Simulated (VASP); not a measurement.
Here is a VASP 6.6.1 calculation.

File INCAR:

```
  ALGO = Normal
  EDIFF = 1E-7
  ENCUT = 520
  GGA = PE
  ISIF = 2
  ISMEAR = 0
  LASPH = T
  LCHARG = T
  LDAU = T
  LDAUJ = 0 0
  LDAUL = 2 -1
  LDAUPRINT = 1
  LDAUTYPE = 2
  LDAUU = 3.9 0
  LELF = T
  LMAXMIX = 4
  LREAL = F
  LVHAR = T
  LWAVE = F
  NBANDS = 20
  NELM = 150
  PREC = Accurate
  SIGMA = 0.05
```

Contents of KPOINTS:

```
k-points
0
Gamma
  10 10 6
```

File POSCAR:

```
MnO2
1.0
    2.9203003366      0.0000000000      0.0000000000
   -1.4601501683      2.5290542782      0.0000000000
    0.0000000000      0.0000000000      5.5070216066
Mn O
1 2
Direct
    0.0000000000      0.0000000000      0.0000000000
    0.3333333333      0.6666666667      0.1728657965
    0.6666666667      0.3333333333      0.8271342035
```

Potentials or basis: VASP PAW PBE potentials, release 64 (Mn_pv, O).

Launch:

```bash
$ cat potpaw_PBE.64/Mn_pv/POTCAR potpaw_PBE.64/O/POTCAR > POTCAR
$ mpirun -np 1 vasp_std > vasp.out
```

(1) What does it give for the largest force?

(2) Predict the pressure.

Results:

(1) 0.749 eV/Å.

(2) -10.2 GPa.

Caveat: an odd number of electrons without spin polarisation forces a metal; a magnetic or distorted state may lie lower; the run has no spin polarisation; U without spin polarisation on a metal has little footing.

Cost: the PBE+U single point behind this (3 atoms in its input) needed 2.5 min on one MPI rank of Intel Xeon Platinum 8259CL (Skylake/Cascade Lake). The host was shared, so the time is rough.
